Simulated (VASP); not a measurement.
# RaF2 in VASP: notebook

Runs on RaF2. Level: PBEsol. Tasks: single point.

All numbers are computed with VASP 6.6.1; they aren't measurements. Logs are shortened: lines on timing, memory, paths and dates and some standing lists are left out, and cuts for length are marked.

## (1) The cell of the first run

Symmetry: Imm2, No. 44, orthorhombic system. Conventional cell: a = 4.503 Å, b = 4.503 Å, c = 6.368 Å, α = 90.00°, β = 90.00°, γ = 90.00°. Ra (site symmetry mm2) has 8 F at 2.75 to 2.76 Å within 3.6 Å. Within 3.6 Å of F (site symmetry mm2) lie 4 Ra at 2.75 to 2.76 Å and 6 F at 3.17 to 3.19 Å. F (site symmetry mm2) has 4 Ra at 2.76 Å and 6 F at 3.17 to 3.19 Å within 3.6 Å.

## (2) Single point, PBEsol

INCAR reads:

```
SYSTEM = RaF2
  ALGO = Fast
  EDIFF = 1E-7
  ENCUT = 520
  GGA = PS
  ISIF = 2
  ISMEAR = 0
  LASPH = .True.
  LCHARG = .False.
  LREAL = .False.
  LWAVE = .False.
  NBANDS = 19
  NELM = 100
  PREC = Accurate
  SIGMA = 0.05
```

KPOINTS reads:

```
k-points
0
Gamma
  9 9 9
  0 0 0
```

POSCAR reads:

```
RaF2
1.0
    0.0000000000      3.1840000000      3.1840000000
    3.1840000000      0.0000000000      3.1840000000
    3.1840000000      3.1840000000      0.0000000000
Ra F
1 2
Direct
    0.0000000000      0.0000000000      0.0000000000
    0.7484296482      0.7484296482      0.7515703518
    0.2500000000      0.2500000000      0.2500000000
```

Potentials or basis: VASP PAW PBE potentials, release 64 (Ra_sv, F).

Command:

```
> cat potpaw_PBE.64/Ra_sv/POTCAR potpaw_PBE.64/F/POTCAR > POTCAR
> mpirun -np 1 vasp_std > vasp.out
```

OUTCAR:

```text
SYSTEM = RaF2
   EDIFF = 1E-7
   ENCUT = 520
   GGA = PS
   ISIF = 2
   ISMEAR = 0
   LASPH = .True.
   LREAL = .False.
   NELM = 100
   PREC = Accurate

 ion  position               nearest neighbor table
   1  0.000  0.000  0.000-   2 2.75   2 2.75   3 2.76   3 2.76   3 2.76   3 2.76   2 2.76   2 2.76

   2  0.748  0.748  0.752-   1 2.75   1 2.75   1 2.76   1 2.76
   3  0.250  0.250  0.250-   1 2.76   1 2.76   1 2.76   1 2.76

  LATTYP: Found a face centered cubic cell.
 ALAT       =     6.3680000000

  Lattice vectors:

 A1 = (   0.0000000000,   3.1840000000,   3.1840000000)
 A2 = (   3.1840000000,   0.0000000000,   3.1840000000)
 A3 = (   3.1840000000,   3.1840000000,   0.0000000000)

Analysis of symmetry for initial positions (statically):
=====================================================================
 Subroutine PRICEL returns:
 Original cell was already a primitive cell.

 Routine SETGRP: Setting up the symmetry group for a
 face centered cubic supercell.

 Subroutine GETGRP returns: Found  4 space group operations
 (whereof  4 operations were pure point group operations)
 out of a pool of 48 trial point group operations.

The static configuration has the point symmetry C_2v.

Analysis of symmetry for dynamics (positions and initial velocities):
=====================================================================
 Subroutine PRICEL returns:
 Original cell was already a primitive cell.

 Routine SETGRP: Setting up the symmetry group for a
 face centered cubic supercell.

 Subroutine GETGRP returns: Found  4 space group operations
 (whereof  4 operations were pure point group operations)
 out of a pool of 48 trial point group operations.

The dynamic configuration has the point symmetry C_2v.

 Subroutine INISYM returns: Found  4 space group operations
 (whereof  4 operations are pure point group operations),
 and found     1 'primitive' translations

----------------------------------------------------------------------------------------

                                     Primitive cell

  volume of cell :      64.5579

  direct lattice vectors                    reciprocal lattice vectors
     0.000000000  3.184000000  3.184000000    -0.157035176  0.157035176  0.157035176
     3.184000000  0.000000000  3.184000000     0.157035176 -0.157035176  0.157035176
     3.184000000  3.184000000  0.000000000     0.157035176  0.157035176 -0.157035176

  length of vectors
     4.502855983  4.502855983  4.502855983     0.271992903  0.271992903  0.271992903

  position of ions in fractional coordinates (direct lattice)
     0.000000000  0.000000000  0.000000000
     0.748429648  0.748429648  0.751570352
     0.250000000  0.250000000  0.250000000

  ion indices of the primitive-cell ions
   primitive index   ion index
                 1           1
                 2           2
                 3           3

----------------------------------------------------------------------------------------

 KPOINTS: k-points

Automatic generation of k-mesh.
 Grid dimensions read from file:
 generate k-points for:    9    9    9

 Generating k-lattice:

  Cartesian coordinates                     Fractional coordinates (reciprocal lattice)
    -0.017448353  0.017448353  0.017448353     0.111111111  0.000000000  0.000000000
     0.017448353 -0.017448353  0.017448353     0.000000000  0.111111111  0.000000000
     0.017448353  0.017448353 -0.017448353     0.000000000  0.000000000  0.111111111

  Length of vectors
     0.030221434  0.030221434  0.030221434

  Shift w.r.t. Gamma in fractional coordinates (k-lattice)
     0.000000000  0.000000000  0.000000000

 Subroutine IBZKPT returns following result:
 ===========================================

 Found    125 irreducible k-points:

 Following reciprocal coordinates:
            Coordinates               Weight
  0.000000  0.000000  0.000000      1.000000
  0.111111  0.000000  0.000000      4.000000
  0.000000  0.000000  0.111111      4.000000
  0.222222  0.000000  0.000000      4.000000
  0.000000  0.000000  0.222222      4.000000
  0.333333  0.000000  0.000000      4.000000
[... 16 lines left out ...]
  0.111111  0.111111 -0.333333      4.000000
 -0.444444  0.111111  0.000000      4.000000
 [... further k-points ...]
   k-points           NKPTS =    125   k-points in BZ     NKDIM =    125   number of bands    NBANDS=     19
   number of dos      NEDOS =    301   number of ions     NIONS =      3
   total plane-waves  NPLWV =  46656
   dimension x,y,z NGX =    36 NGY =   36 NGZ =   36
   dimension x,y,z NGXF=    72 NGYF=   72 NGZF=   72
   ions per type =               1   2
   NGX,Y,Z   is equivalent  to a cutoff of  13.29, 13.29, 13.29 a.u.
   NGXF,Y,Z  is equivalent  to a cutoff of  26.58, 26.58, 26.58 a.u.
 SYSTEM =  RaF2
   PREC   = accura    normal or accurate (medium, high low for compatibility)
   ISTART =      0    job   : 0-new  1-cont  2-samecut
   ICHARG =      2    charge: 1-file 2-atom 10-const
   ISPIN  =      1    spin polarized calculation?
   LNONCOLLINEAR =      F non collinear calculations
   LSORBIT =      F    spin-orbit coupling
   LASPH  =      T    aspherical Exc in radial PAW
   ENCUT  =  520.0 eV  38.22 Ry    6.18 a.u.   8.37  8.37  8.37*2*pi/ulx,y,z
   NELM   =    100;   NELMIN=  2; NELMDL= -5     # of ELM steps
   EDIFF  = 0.1E-06   stopping-criterion for ELM
   LREAL  =      F    real-space projection
   EDIFFG = 0.1E-05   stopping-criterion for IOM
   NSW    =      0    number of steps for IOM
   IBRION =     -1    ionic relax: 0-MD 1-quasi-New 2-CG
   NFREE  =      0    steps in history (QN), initial steepest desc. (CG)
   ISIF   =      2    stress and relaxation
   ISYM   =      2    0-nonsym 1-usesym 2-fastsym
   POTIM  = 0.5000    time-step for ionic-motion
   TEBEG  =    0.0;   TEEND  =   0.0 temperature during run
   PSTRESS=    0.0 pullay stress
   NELECT =      24.0000    total number of electrons
   NUPDOWN=      -1.0000    fix difference up-down
   EMIN   =  10.00;   EMAX   =-10.00  energy-range for DOS
   EFERMI =   0.00;   METHOD = LEGACY
   ISMEAR =     0;   SIGMA  =   0.05  broadening in eV -4-tet -1-fermi 0-gaus
   EFERMI_NEDOS =   21; number of points for ismear=-14 and -15
   IALGO  =     68    algorithm
   IMIX   =      4    mixing-type and parameters
     AMIX     =   0.40;   BMIX     =  1.00
     AMIX_MAG =   1.60;   BMIX_MAG =  1.00
  volume/ion in A,a.u.               =      21.52       145.22
  Fermi-wavevector in a.u.,A,eV,Ry     =   1.177142  2.224476 18.853093  1.385663
  Thomas-Fermi vector in A             =   2.313494
   LORBIT       =      0    0 simple, 1 ext, 2 COOP (PROOUT), +10 PAW based schemes
   GGA     = PS    functional components
   LHFCALC =     F    Hartree Fock is set to
   AEXX    =    0.0000 exact exchange contribution
   IVDW    =     0    specifies the selected vdW correction
   LEPSILON=     F    determine dielectric tensor
   LRPA    =     F    only Hartree local field effects (RPA)
 non-spin polarized calculation
 RMM-DIIS sequential band-by-band and
 Gauss-broadening in eV      SIGMA  =   0.05
  energy-cutoff  :      520.00
  volume of cell :       64.56
 maximum number of plane-waves:      1807
 NGX is ok and might be reduce to    36
   NGX = 17   NGY = 17   NGZ = 17

 number of electron      24.0000006 magnetization

 Free energy of the ion-electron system (eV)
  ---------------------------------------------------
  ext. energy  EPLUGINS =         0.00000000
  ---------------------------------------------------
  free energy    TOTEN  =       -16.85748200 eV

  energy without entropy =      -16.85748200  energy(sigma->0) =      -16.85748200

 E-fermi :  -0.8470     XC(G=0):  -8.9755

 val. band max:       -1.1046066133   @ k =  -0.2222   0.2222   0.0000
 cond. band min:       4.8298593443   @ k =   0.0000   0.0000   0.0000
 fundamental gap:      5.9344659575
 Fermi energy:        -0.8470136307

 k-point     1 :       0.0000    0.0000    0.0000
  band No.  band energies     occupation
      1     -25.9205      2.00000
      2     -20.0478      2.00000
      3     -19.9812      2.00000
      4      -7.4687      2.00000
      5      -7.4659      2.00000
      6      -7.4634      2.00000
[... 11 lines left out ...]
     18      10.7324      0.00000
     19      11.8129      0.00000

 k-point     2 :       0.1111    0.0000    0.0000
  band No.  band energies     occupation
      1     -25.9083      2.00000
      2     -20.0638      2.00000
      3     -19.9901      2.00000
      4      -7.5131      2.00000
      5      -7.4954      2.00000
      6      -7.4919      2.00000
[... 11 lines left out ...]
     18      10.7456      0.00000
     19      11.5099      0.00000

 k-point     3 :       0.0000    0.0000    0.1111
  band No.  band energies     occupation
      1     -25.9084      2.00000
      2     -20.0635      2.00000
      3     -19.9901      2.00000
      4      -7.5108      2.00000
      5      -7.4972      2.00000
      6      -7.4932      2.00000
[... 11 lines left out ...]
     18      10.7532      0.00000
     19      11.5181      0.00000

 k-point     4 :       0.2222    0.0000    0.0000
  band No.  band energies     occupation
      1     -25.8775      2.00000
      2     -20.1037      2.00000
      3     -20.0160      2.00000
      4      -7.6178      2.00000
      5      -7.5655      2.00000
      6      -7.5614      2.00000
[... 11 lines left out ...]
     18      10.8263      0.00000
     19      11.0283      0.00000

 k-point     5 :       0.0000    0.0000    0.2222
  band No.  band energies     occupation
      1     -25.8778      2.00000
      2     -20.1025      2.00000
      3     -20.0162      2.00000
      4      -7.6182      2.00000
      5      -7.5669      2.00000
      6      -7.5624      2.00000
[... 11 lines left out ...]
     18      10.8342      0.00000
     19      11.0269      0.00000

 k-point     6 :       0.3333    0.0000    0.0000
  band No.  band energies     occupation
      1     -25.8418      2.00000
      2     -20.1477      2.00000
      3     -20.0474      2.00000
      4      -7.7228      2.00000
      5      -7.6412      2.00000
      6      -7.6365      2.00000
[... 11 lines left out ...]
     18      10.9989      0.00000
     19      11.1656      0.00000

 k-point     7 :       0.0000    0.0000    0.3333
  band No.  band energies     occupation
      1     -25.8423      2.00000
      2     -20.1453      2.00000
      3     -20.0479      2.00000
      4      -7.7263      2.00000
      5      -7.6421      2.00000
      6      -7.6371      2.00000
[... 11 lines left out ...]
     18      11.0094      0.00000
     19      11.1517      0.00000

 k-point     8 :       0.4444    0.0000    0.0000
  band No.  band energies     occupation
      1     -25.8181      2.00000
      2     -20.1764      2.00000
      3     -20.0687      2.00000
      4      -7.7848      2.00000
      5      -7.6885      2.00000
      6      -7.6834      2.00000
[... 256 lines left out ...]
 k-point    20 :       0.4444    0.1111    0.0000
  band No.  band energies     occupation
      1     -25.8178      2.00000
      2     -20.1702      2.00000
      3     -20.0754      2.00000
      4      -7.7960      2.00000
      5      -7.7307      2.00000
      6      -7.6390      2.00000
[... 11 lines left out ...]
     18      11.3375      0.00000
     19      11.9832      0.00000

 k-point    21 :       0.0000    0.4444    0.1111
  band No.  band energies     occupation
      1     -25.8178      2.00000
      2     -20.1706      2.00000
      3     -20.0751      2.00000
      4      -7.7969      2.00000
      5      -7.7342      2.00000
      6      -7.6341      2.00000
[... 11 lines left out ...]
     18      11.3580      0.00000
     19      11.9873      0.00000

 k-point    22 :       0.1111    0.0000    0.4444
  band No.  band energies     occupation
      1     -25.8184      2.00000
      2     -20.1675      2.00000
      3     -20.0760      2.00000
      4      -7.8003      2.00000
      5      -7.7324      2.00000
      6      -7.6383      2.00000
[... 11 lines left out ...]
     18      11.3695      0.00000
     19      11.9456      0.00000

 k-point    23 :       0.1111    0.1111   -0.3333
  band No.  band energies     occupation
      1     -25.8183      2.00000
      2     -20.1679      2.00000
      3     -20.0758      2.00000
      4      -7.8010      2.00000
      5      -7.7362      2.00000
      6      -7.6333      2.00000
[... 11 lines left out ...]
     18      11.4746      0.00000
     19      11.9877      0.00000

 k-point    24 :      -0.4444    0.1111    0.0000
  band No.  band energies     occupation
      1     -25.8098      2.00000
      2     -20.1771      2.00000
      3     -20.0854      2.00000
      4      -7.8047      2.00000
      5      -7.7170      2.00000
      6      -7.6952      2.00000
[... 11 lines left out ...]
     18      11.2045      0.00000
     19      11.9121      0.00000

 [... further k-points ...]

------------------------ aborting loop because EDIFF is reached ----------------------------------------

  FORCE on cell =-STRESS in cart. coord.  units (eV):
  Direction    XX          YY          ZZ          XY          YZ          ZX
  --------------------------------------------------------------------------------------
  -------------------------------------------------------------------------------------
  Total       -0.4240620     -0.4240620     -0.4239122     -0.0227681      0.0000000      0.0000000
  in kB      -10.5242406    -10.5242406    -10.5205224     -0.5650510      0.0000000      0.0000000
  external PRESSURE =     -10.5230012 kB  Pullay stress =       0.0000000 kB

 VOLUME and BASIS-vectors are now :
 -----------------------------------------------------------------------------
  energy-cutoff  :      520.00
  volume of cell :       64.56
      direct lattice vectors                 reciprocal lattice vectors
     0.000000000  3.184000000  3.184000000    -0.157035176  0.157035176  0.157035176
     3.184000000  0.000000000  3.184000000     0.157035176 -0.157035176  0.157035176
     3.184000000  3.184000000  0.000000000     0.157035176  0.157035176 -0.157035176

 POSITION                                       TOTAL-FORCE (eV/Angst)
 -----------------------------------------------------------------------------------
      0.00000      0.00000      0.00000        -0.000000     -0.000000     -0.015556
      4.77600      4.77600      4.76600         0.000000      0.000000      0.025181
      1.59200      1.59200      1.59200         0.000000      0.000000     -0.009624
 -----------------------------------------------------------------------------------
    total drift:                                0.000001      0.000001      0.000080

  FREE ENERGIE OF THE ION-ELECTRON SYSTEM (eV)
  ---------------------------------------------------
  free  energy   TOTEN  =       -16.8574820000 eV

  energy  without entropy=      -16.8574820000  energy(sigma->0) =      -16.85748200
```

It took 4.9 min on 1 thread of Intel Xeon Platinum 8488C (Sapphire Rapids), shared host; peak memory 0.34 GiB.

What came out:

```
Free energy            : -16.8575 eV
Pressure               : -1.1 GPa
Largest force          : 0.025 eV/Å
Band gap on the k mesh : 5.93 eV (least direct gap 6.09 eV)
```

Forces on the atoms (eV/Å):
```
Ra   0.000  0.000 -0.016
F    0.000  0.000  0.025
F    0.000  0.000 -0.010
```

Stress tensor (GPa, compression positive):
```
-1.05 -0.06  0.00
-0.06 -1.05  0.00
 0.00  0.00 -1.05
```

Levels at points of the mesh, in eV from the valence-band top:
```tsv
k point	band 9	band 10	band 11	band 12	band 13	band 14	band 15	band 16
(0.00, 0.00, 0.00)	-1.47	-0.17	-0.17	-0.16	5.93	9.71	9.71	11.81
```

Caveat: the PAW data sets were made with another functional, which shifts forces and pressure a little; spin-orbit coupling is left out, which moves the levels of the heavy elements.

## (3) Single point, PBEsol

INCAR reads:

```
PREC = Accurate
ENCUT = 520
EDIFF = 1E-6
ISMEAR = 0
SIGMA = 0.05
LREAL = False
LASPH = True
NELM = 100
ALGO = Normal
ISIF = 2
LWAVE = False
LCHARG = False
GGA = PS
NBANDS = 19
```

KPOINTS reads:

```
Automatic mesh
0
Gamma
  9 9 9
```

POSCAR, as its differences from that of step 2:

```diff
@@ -9,3 +9,3 @@
     0.0000000000      0.0000000000      0.0000000000
-    0.7484296482      0.7484296482      0.7515703518
+    0.7500000000      0.7500000000      0.7500000000
     0.2500000000      0.2500000000      0.2500000000
```

Potentials or basis: VASP PAW PBE potentials, release 64 (Ra_sv, F).

Command:

```
> cat potpaw_PBE.64/Ra_sv/POTCAR potpaw_PBE.64/F/POTCAR > POTCAR
> mpirun -np 1 vasp_std > vasp.out
```

Wall time 57 s (1 thread of Intel Xeon Platinum 8488C (Sapphire Rapids), shared host); peak memory 0.23 GiB.

The run converged. Its results:

```yaml
Free_energy: -16.8576 eV
Pressure: -1.0 GPa
Band_gap_on_the_k_mesh: 5.94 eV (least direct gap 6.10 eV)
```

Levels at points of the mesh, in eV from the valence-band top:
```csv
k point,band 9,band 10,band 11,band 12,band 13,band 14,band 15,band 16
"(0.00, 0.00, 0.00)",-1.48,-0.17,-0.17,-0.17,5.94,9.71,9.71,11.83
```

Caveat: the PAW data sets were made with another functional, which shifts forces and pressure a little; spin-orbit coupling is left out, which moves the levels of the heavy elements; an odd mesh through Γ misses points on the zone boundary, where band edges can lie. PBEsol gaps usually lie below the measured ones, often by a third to a half.
